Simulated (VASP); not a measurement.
# GaN in VASP: settings compared

GaN is run at these levels: PBE, B3LYP, HSE06; tasks: single point.

Everything below comes from runs of VASP 6.6.1. Logs are shortened: lines on timing, memory, paths and dates and some standing lists are left out, and cuts for length are marked.

## Step 1: The cell of the first run

It takes space group P6/mmm (No. 191, hexagonal). The conventional cell has a = 5.299 Å, b = 5.299 Å, c = 3.435 Å, α = 90.00°, β = 90.00°, γ = 120.00°. Ga (site symmetry 6/mmm) has 2 N at 1.72 Å within 2.3 Å. Within 2.3 Å of N (site symmetry 6/mmm) lie 2 Ga at 1.72 Å.

## Step 2: Single point, PBE

File INCAR:

```
SYSTEM = GaN
ALGO     = Normal         ! electronic algorithm
EDIFF    = 1E-6           ! SCF threshold, eV
ENCUT    = 520            ! plane-wave cutoff, eV
GGA      = PE             ! functional
ISIF     = 2              ! what is computed and relaxed
ISMEAR   = -1             ! smearing method
LASPH    = .True.         ! aspherical terms in the spheres
LCHARG   = .False.        ! write CHGCAR
LREAL    = .False.        ! projectors in reciprocal space
LWAVE    = .False.        ! write WAVECAR
NBANDS   = 16             ! bands
NELM     = 80             ! most SCF steps
PREC     = Accurate       ! precision mode
SIGMA    = 0.05           ! smearing width, eV
```

File KPOINTS:

```
k-points
0
Gamma
  6 6 8
  0 0 0
```

File POSCAR:

```
GaN
1.0
    5.2992086826      0.0000000000      0.0000000000
   -2.6496043413      4.5892473619      0.0000000000
    0.0000000000      0.0000000000      3.4347116949
Ga N
1 1
Direct
    0.0000000000      0.0000000000      0.5000000000
    0.0000000000      0.0000000000      0.0000000000
```

Potentials or basis: VASP PAW PBE potentials, release 64 (Ga_d, N).

On the command line:

```bash
$ cat potpaw_PBE.64/Ga_d/POTCAR potpaw_PBE.64/N/POTCAR > POTCAR
$ mpirun -np 1 vasp_std > vasp.out
```

OUTCAR:

```text
SYSTEM = GaN
   EDIFF = 1E-6
   ENCUT = 520
   GGA = PE
   ISIF = 2
   ISMEAR = -1
   LASPH = .True.
   LREAL = .False.
   NELM = 80
   PREC = Accurate

 ion  position               nearest neighbor table
   1  0.000  0.000  0.500-   2 1.72   2 1.72
   2  0.000  0.000  0.000-   1 1.72   1 1.72

  LATTYP: Found a hexagonal cell.
 ALAT       =     5.2992086826
 C/A-ratio  =     0.6481555833

  Lattice vectors:

 A1 = (   5.2992086826,   0.0000000000,   0.0000000000)
 A2 = (  -2.6496043413,   4.5892473619,   0.0000000000)
 A3 = (   0.0000000000,   0.0000000000,   3.4347116949)

Analysis of symmetry for initial positions (statically):
=====================================================================
 Subroutine PRICEL returns:
 Original cell was already a primitive cell.

 Routine SETGRP: Setting up the symmetry group for a
 hexagonal supercell.

 Subroutine GETGRP returns: Found 24 space group operations
 (whereof 24 operations were pure point group operations)
 out of a pool of 24 trial point group operations.

The static configuration has the point symmetry D_6h.

Analysis of symmetry for dynamics (positions and initial velocities):
=====================================================================
 Subroutine PRICEL returns:
 Original cell was already a primitive cell.

 Routine SETGRP: Setting up the symmetry group for a
 hexagonal supercell.

 Subroutine GETGRP returns: Found 24 space group operations
 (whereof 24 operations were pure point group operations)
 out of a pool of 24 trial point group operations.

The dynamic configuration has the point symmetry D_6h.

 Subroutine INISYM returns: Found 24 space group operations
 (whereof 24 operations are pure point group operations),
 and found     1 'primitive' translations

----------------------------------------------------------------------------------------

                                     Primitive cell

  volume of cell :      83.5301

  direct lattice vectors                    reciprocal lattice vectors
     5.299208683  0.000000000  0.000000000     0.188707420  0.108950327  0.000000000
    -2.649604341  4.589247362  0.000000000     0.000000000  0.217900654  0.000000000
     0.000000000  0.000000000  3.434711695     0.000000000  0.000000000  0.291145251

  length of vectors
     5.299208683  5.299206970  3.434711695     0.217900583  0.217900654  0.291145251

  position of ions in fractional coordinates (direct lattice)
     0.000000000  0.000000000  0.500000000
     0.000000000  0.000000000  0.000000000

  ion indices of the primitive-cell ions
   primitive index   ion index
                 1           1
                 2           2

----------------------------------------------------------------------------------------

 KPOINTS: k-points

Automatic generation of k-mesh.
 Grid dimensions read from file:
 generate k-points for:    6    6    8

 Generating k-lattice:

  Cartesian coordinates                     Fractional coordinates (reciprocal lattice)
     0.031451237  0.018158388  0.000000000     0.166666667  0.000000000  0.000000000
     0.000000000  0.036316776  0.000000000     0.000000000  0.166666667  0.000000000
     0.000000000  0.000000000  0.036393156     0.000000000  0.000000000  0.125000000

  Length of vectors
     0.036316764  0.036316776  0.036393156

  Shift w.r.t. Gamma in fractional coordinates (k-lattice)
     0.000000000  0.000000000  0.000000000

 Subroutine IBZKPT returns following result:
 ===========================================

 Found     35 irreducible k-points:

 Following reciprocal coordinates:
            Coordinates               Weight
  0.000000  0.000000  0.000000      1.000000
  0.166667 -0.000000  0.000000      6.000000
  0.333333  0.000000  0.000000      6.000000
  0.500000 -0.000000  0.000000      3.000000
  0.166667  0.166667  0.000000      6.000000
  0.333333  0.166667  0.000000     12.000000
[... 16 lines left out ...]
  0.166667 -0.000000  0.375000     12.000000
  0.333333  0.000000  0.375000     12.000000
 [... further k-points ...]
[... 49 lines left out ...]
     16       8.6200      0.00000

 k-point     3 :       0.3333    0.0000    0.0000
  band No.  band energies     occupation
      1     -18.6801      2.00000
      2     -16.8299      2.00000
      3     -16.8294      2.00000
      4     -16.6347      2.00000
      5     -16.6346      2.00000
      6     -13.9644      2.00000
[... 8 lines left out ...]
     15       7.6773      0.00000
     16      10.5213      0.00000

 k-point     4 :       0.5000   -0.0000    0.0000
  band No.  band energies     occupation
      1     -18.6798      2.00000
      2     -16.8299      2.00000
      3     -16.8292      2.00000
      4     -16.6347      2.00000
      5     -16.6346      2.00000
      6     -13.9605      2.00000
[... 8 lines left out ...]
     15       8.9012      0.00000
     16       9.2152      0.00000

 k-point     5 :       0.1667    0.1667    0.0000
  band No.  band energies     occupation
      1     -18.6803      2.00000
      2     -16.8298      2.00000
      3     -16.8295      2.00000
      4     -16.6347      2.00000
      5     -16.6346      2.00000
      6     -13.9663      2.00000
[... 8 lines left out ...]
     15       7.5723      0.00000
     16      10.2886      0.00000

 k-point     6 :       0.3333    0.1667    0.0000
  band No.  band energies     occupation
      1     -18.6798      2.00000
      2     -16.8298      2.00000
      3     -16.8294      2.00000
      4     -16.6347      2.00000
      5     -16.6346      2.00000
      6     -13.9604      2.00000
[... 8 lines left out ...]
     15       8.6547      0.00000
     16       9.2523      0.00000
[... 267 lines left out ...]
 k-point    21 :       0.3333    0.3333    0.2500
  band No.  band energies     occupation
      1     -18.1628      2.00000
      2     -16.8280      2.00000
      3     -16.8280      2.00000
      4     -16.6861      2.00000
      5     -16.6861      2.00000
      6     -14.4466      2.00000
[... 8 lines left out ...]
     15       7.8285      0.00000
     16       9.7081      0.00000

 k-point    22 :       0.0000    0.0000    0.3750
  band No.  band energies     occupation
      1     -17.6479      2.00000
      2     -16.8273      2.00000
      3     -16.8273      2.00000
      4     -16.7215      2.00000
      5     -16.7215      2.00000
      6     -14.9819      2.00000
[... 8 lines left out ...]
     15       7.5137      0.00000
     16       8.1708      0.00000

 k-point    23 :       0.1667   -0.0000    0.3750
  band No.  band energies     occupation
      1     -17.6478      2.00000
      2     -16.8273      2.00000
      3     -16.8271      2.00000
      4     -16.7216      2.00000
      5     -16.7215      2.00000
      6     -14.9803      2.00000
[... 8 lines left out ...]
     15       7.8799      0.00000
     16       8.3580      0.00000

 k-point    24 :       0.3333    0.0000    0.3750
  band No.  band energies     occupation
      1     -17.6476      2.00000
      2     -16.8273      2.00000
      3     -16.8268      2.00000
      4     -16.7218      2.00000
      5     -16.7216      2.00000
      6     -14.9772      2.00000
[... 8 lines left out ...]
     15       8.2380      0.00000
     16       8.8006      0.00000

 [... further k-points ...]
[... 5 lines left out ...]
  --------------------------------------------------------------------------------------
  -------------------------------------------------------------------------------------
  Total        0.0037273      0.0037273     -2.9460758     -0.0000000      0.0000000      0.0000000
  in kB        0.0714930      0.0714929    -56.5082325     -0.0000000      0.0000000      0.0000000
  external PRESSURE =     -18.7884155 kB  Pullay stress =       0.0000000 kB

 VOLUME and BASIS-vectors are now :
 -----------------------------------------------------------------------------
  energy-cutoff  :      520.00
  volume of cell :       83.53
      direct lattice vectors                 reciprocal lattice vectors
     5.299208683  0.000000000  0.000000000     0.188707420  0.108950327  0.000000000
    -2.649604341  4.589247362  0.000000000     0.000000000  0.217900654  0.000000000
     0.000000000  0.000000000  3.434711695     0.000000000  0.000000000  0.291145251

 POSITION                                       TOTAL-FORCE (eV/Angst)
 -----------------------------------------------------------------------------------
      0.00000      0.00000      1.71736        -0.000000      0.000000      0.000000
      0.00000      0.00000      0.00000         0.000000      0.000000      0.000000
 -----------------------------------------------------------------------------------
    total drift:                               -0.000000     -0.000000      0.000000

  FREE ENERGIE OF THE ION-ELECTRON SYSTEM (eV)
  ---------------------------------------------------
  free  energy   TOTEN  =        -9.4317115428 eV

  energy  without entropy=       -9.4317091854  energy(sigma->0) =       -9.43171036
```

It took 36 s on 1 thread of Intel Xeon Platinum 8488C (Sapphire Rapids), shared host; peak memory 0.21 GiB.

Results:

```
Free energy            : -9.4317 eV
Pressure               : -1.9 GPa
Band gap on the k mesh : 0.99 eV, indirect (least direct gap 2.60 eV)
```

Levels at points of the mesh, in eV from the valence-band top:
| k point | band 7 | band 8 | band 9 | band 10 | band 11 | band 12 |
| --- | --- | --- | --- | --- | --- | --- |
| (0.00, 0.00, 0.00) | -3.76 | -1.61 | -1.61 | 0.99 | 5.84 | 7.31 |
| (0.50, 0.00, 0.00) | -3.76 | -1.93 | -1.68 | 1.68 | 4.76 | 6.14 |
| (0.00, 0.00, 0.50) | -6.48 | 0.00 | 0.00 | 4.28 | 4.28 | 5.24 |
| (0.50, 0.00, 0.50) | -6.44 | -0.14 | -0.03 | 3.15 | 4.02 | 6.43 |

A k mesh can miss the band edges. Expect the measured gap to be larger: semilocal functionals such as PBE lack the derivative discontinuity.

## Step 3: Single point, PBE

This run uses another cell than the first one, of 42.57 Å³/atom, 1.019 times its volume.

File INCAR:

```
ALGO = Normal
EDIFF = 1E-6
ENCUT = 520
GGA = PE
ISIF = 2
ISMEAR = -1
LASPH = T
LCHARG = F
LREAL = F
LWAVE = F
NBANDS = 16
NELM = 60
PREC = Accurate
SIGMA = 0.05
```

File KPOINTS:

```
k-points
0
Gamma
  6 6 8
```

File POSCAR:

```
GaN
1.0
    5.3329625141      0.0000000000      0.0000000000
   -2.6664812571      4.6184790250      0.0000000000
    0.0000000000      0.0000000000      3.4565894293
Ga N
1 1
Direct
    0.0000000000      0.0000000000      0.5000000000
    0.0000000000      0.0000000000      0.0000000000
```

Potentials or basis: VASP PAW PBE potentials, release 64 (Ga_d, N).

On the command line:

```bash
$ cat potpaw_PBE.64/Ga_d/POTCAR potpaw_PBE.64/N/POTCAR > POTCAR
$ mpirun -np 1 vasp_std > vasp.out
```

Wall time 36 s (1 thread of Intel Xeon Platinum 8488C (Sapphire Rapids), shared host); peak memory 0.21 GiB.

The run converged. Its results:

```yaml
Free_energy: -9.4094 eV
Pressure: -2.6 GPa
Band_gap_on_the_k_mesh: 0.90 eV, indirect (least direct gap 2.47 eV)
```

Stress tensor (GPa, compression positive):
```
 0.00  0.00  0.00
 0.00  0.00  0.00
 0.00  0.00 -7.75
```

Levels at points of the mesh, in eV from the valence-band top:
```tsv
k point	band 7	band 8	band 9	band 10	band 11	band 12
(0.00, 0.00, 0.00)	-3.74	-1.58	-1.58	0.90	5.74	7.20
(0.50, 0.00, 0.00)	-3.74	-1.89	-1.64	1.54	4.72	6.11
(0.00, 0.00, 0.50)	-6.48	0.00	0.00	4.22	4.22	5.18
(0.50, 0.00, 0.50)	-6.44	-0.14	-0.03	3.13	3.97	6.32
```

A k mesh can miss the band edges.

## Step 4: Single point, PBE (atoms moved at random)

File INCAR:

```
SYSTEM = GaN
PREC = Accurate
ENCUT = 520
EDIFF = 1E-6
ISMEAR = -1
SIGMA = 0.05
LREAL = .False.
LASPH = .True.
NELM = 100
ALGO = Normal
ISIF = 2
LWAVE = .False.
LCHARG = .False.
GGA = PE
NBANDS = 16
```

File KPOINTS:

```
Automatic mesh
0
Gamma
  6 6 8
  0 0 0
```

File POSCAR:

```
GaN
1.0
    5.2303800000      0.0000000000      0.0000000000
   -2.6151900000      4.5296400000      0.0000000000
    0.0000000000      0.0000000000      3.3901000000
Ga N
1 1
Direct
   -0.0055300000     -0.0001370000      0.4984210000
    0.0036180000      0.0052180000     -0.0134500000
```

On the command line:

```bash
$ cat potpaw_PBE.64/Ga_d/POTCAR potpaw_PBE.64/N/POTCAR > POTCAR
$ mpirun -np 1 vasp_std > vasp.out
```

Wall time 3.2 min (1 thread of Intel Xeon 6975P-C, shared host); peak memory 0.33 GiB.

Results (log left out):

| Quantity | Value |
| --- | --- |
| Free energy | -9.4083 eV |
| Pressure | 0.0 GPa |
| Largest force | 2.335 eV/Å |
| Band gap on the k mesh | 1.17 eV, indirect (least direct gap 2.85 eV) |

Forces in eV/Å, atoms in the order of the input:
```
Ga  -0.070 -0.050 -2.333
N    0.070  0.050  2.333
```

Stress tensor (GPa, compression positive):
```
 0.02  0.00  0.16
 0.00  0.01  0.11
 0.16  0.11 -0.06
```

Levels at points of the mesh, in eV from the valence-band top:
```csv
k point,band 7,band 8,band 9,band 10,band 11,band 12
"(0.00, 0.00, 0.00)",-3.77,-1.69,-1.68,1.17,6.08,7.53
"(0.50, 0.00, 0.00)",-3.76,-2.03,-1.75,1.97,4.82,6.24
"(0.00, 0.50, 0.00)",-3.76,-2.03,-1.76,1.97,4.82,6.23
"(0.50, 0.50, 0.00)",-3.76,-2.02,-1.76,1.97,4.82,6.23
"(0.00, 0.00, 0.50)",-6.47,0.00,0.00,4.38,4.42,5.41
"(0.50, 0.00, 0.50)",-6.42,-0.16,-0.03,3.21,4.15,6.66
"(0.00, 0.50, 0.50)",-6.42,-0.16,-0.04,3.21,4.13,6.67
"(0.50, 0.50, 0.50)",-6.42,-0.16,-0.04,3.22,4.13,6.67
```

Caveat: the cell differs from its parent crystal (atoms moved at random); forces of over 1 eV/Å act on the atoms, so gaps and moduli don't describe the material at rest. A k mesh can miss the band edges.

## Step 5: Single point, B3LYP

This run uses another cell than the first one, of 40.16 Å³/atom, 0.962 times its volume.

File POSCAR:

```
GaN
1.0
    5.2303800000      0.0000000000      0.0000000000
   -2.6151900000      4.5296400000      0.0000000000
    0.0000000000      0.0000000000      3.3901000000
Ga N
1 1
Direct
    0.0000000000      0.0000000000      0.5000000000
    0.0000000000      0.0000000000      0.0000000000
```

File INCAR.step1:

```
SYSTEM = GaN
PREC = Accurate ; ENCUT = 520
EDIFF = 1E-5 ; ISMEAR = -1
SIGMA = 0.05 ; LREAL = .False.
LASPH = .True. ; NELM = 80
ALGO = Normal ; ISIF = 2
LWAVE = .True. ; NBANDS = 16
GGA = PE
```

File INCAR.step2:

```
SYSTEM = GaN
PREC = Accurate ; ENCUT = 520
EDIFF = 1E-6 ; ISMEAR = -1
SIGMA = 0.05 ; LREAL = .False.
LASPH = .True. ; NELM = 80
ALGO = Normal ; ISIF = 2
LWAVE = .False. ; LCHARG = .True.
GGA = B3 ; LHFCALC = .True.
AEXX = 0.2 ; AGGAX = 0.72
AGGAC = 0.81 ; ALDAC = 0.19
PRECFOCK = Normal ; LELF = .True.
LVHAR = .True. ; NBANDS = 16
ISTART = 1
```

File KPOINTS:

```
regular mesh
0
Gamma
  3 3 4
  0 0 0
```

On the command line:

```bash
$ cat potpaw_PBE.64/Ga_d/POTCAR potpaw_PBE.64/N/POTCAR > POTCAR
$ cp INCAR.step1 INCAR
$ mpirun -np 1 vasp_std > vasp.out
$ cp INCAR.step2 INCAR
$ mpirun -np 1 vasp_std > vasp.out
```

Wall time 2.9 min (1 thread of Intel Xeon 6975P-C (Granite Rapids), shared host); peak memory 0.21 GiB.

Results (log left out):

| Quantity | Value |
| --- | --- |
| Free energy | -11.3564 eV |
| Pressure | -0.1 GPa |
| Band gap on the k mesh | 2.65 eV, indirect (least direct gap 4.45 eV) |

Stress tensor (GPa, compression positive):
```
 0.11  0.00  0.00
 0.00  0.11  0.00
 0.00  0.00 -0.41
```

Levels at points of the mesh, in eV from the valence-band top:
```csv
k point,band 7,band 8,band 9,band 10,band 11,band 12
"(0.00, 0.00, 0.00)",-3.77,-1.80,-1.80,2.65,7.69,9.31
"(0.00, 0.00, 0.50)",-6.74,0.00,0.00,5.94,5.94,6.93
```

Caveat: the k points lie up to 0.46 Å⁻¹ apart; the PAW data sets were made with another functional, which shifts forces and pressure a little. A k mesh can miss the band edges.

## Step 6: Single point, HSE06

This run uses another cell than the first one, of 40.16 Å³/atom, 0.962 times its volume.

POSCAR is that of step 5.

File INCAR.step1:

```
SYSTEM = GaN
ALGO = Normal ; EDIFF = 1E-5
ENCUT = 520 ; GGA = PE
ISIF = 2 ; ISMEAR = -1
LASPH = .True. ; LCHARG = .False.
LREAL = .False. ; LWAVE = .True.
NBANDS = 16 ; NELM = 100
PREC = Accurate ; SIGMA = 0.05
```

File INCAR.step2:

```
SYSTEM = GaN
ALGO = Normal ; EDIFF = 1E-6
ENCUT = 520 ; GGA = PE
HFSCREEN = 0.2079 ; ISIF = 2
ISMEAR = -1 ; ISTART = 1
LASPH = .True. ; LCHARG = .False.
LHFCALC = .True. ; LREAL = .False.
LWAVE = .False. ; NBANDS = 16
NELM = 100 ; PREC = Accurate
PRECFOCK = Normal ; SIGMA = 0.05
```

File KPOINTS:

```
k-points
0
Gamma
  3 3 4
  0 0 0
```

Potentials or basis: VASP PAW PBE potentials, release 64 (Ga_d, N).

On the command line:

```bash
$ cat potpaw_PBE.64/Ga_d/POTCAR potpaw_PBE.64/N/POTCAR > POTCAR
$ cp INCAR.step1 INCAR
$ mpirun -np 1 vasp_std > vasp.out
$ cp INCAR.step2 INCAR
$ mpirun -np 1 vasp_std > vasp.out
```

Run time: 2.9 min. Hardware: 1 thread of Intel Xeon 6975P-C (Granite Rapids), shared host; peak memory 0.31 GiB.

It converged, with:

```yaml
Free_energy: -11.7930 eV
Pressure: -1.3 GPa
Band_gap_on_the_k_mesh: 2.35 eV, indirect (least direct gap 4.15 eV)
```

Stress tensor (GPa, compression positive):
```
 0.06  0.00  0.00
 0.00  0.06  0.00
 0.00  0.00 -3.87
```

Levels at points of the mesh, in eV from the valence-band top:
```csv
k point,band 7,band 8,band 9,band 10,band 11,band 12
"(0.00, 0.00, 0.00)",-3.83,-1.80,-1.80,2.35,7.36,9.16
"(0.00, 0.00, 0.50)",-6.76,0.00,0.00,5.68,5.68,6.58
```

Caveat: the k points lie up to 0.46 Å⁻¹ apart; the PAW data sets were made with another functional, which shifts forces and pressure a little.

## Step 7: The runs side by side

```tsv
level	cell	k mesh	grid for exact exchange (PRECFOCK)	screening parameter	gap on the mesh (eV)	pressure (GPa)
PBE	a = 5.299, b = 5.299, c = 3.435 Å, angles 90.0, 90.0, 120.0°, 2 atoms	6 × 6 × 8	-	-	0.99	-1.9
PBE	a = 5.333, b = 5.333, c = 3.457 Å, angles 90.0, 90.0, 120.0°, 2 atoms	6 × 6 × 8	-	-	0.90	-2.6
PBE	a = 5.230, b = 5.230, c = 3.390 Å, angles 90.0, 90.0, 120.0°, 2 atoms	6 × 6 × 8	-	-	1.17	0.0
B3LYP	a = 5.230, b = 5.230, c = 3.390 Å, angles 90.0, 90.0, 120.0°, 2 atoms	3 × 3 × 4	Normal	-	2.65	-0.1
HSE06	a = 5.230, b = 5.230, c = 3.390 Å, angles 90.0, 90.0, 120.0°, 2 atoms	3 × 3 × 4	Normal	0.2079 1/Å	2.35	-1.3
```

Alike in all rows: task single point; potentials or basis VASP PAW PBE potentials, release 64 (Ga_d, N); no spin polarisation; cutoff (eV) 520; smearing fermi-dirac 0.05 eV.

Caveats: some runs use coarse meshes; the PAW data sets were made with another functional, which shifts forces and pressure a little (some runs); forces of over 1 eV/Å act on the atoms, so gaps and moduli don't describe the material at rest (some runs).

Total energies depend on the potentials used, so only differences within one code and one set of settings carry meaning.
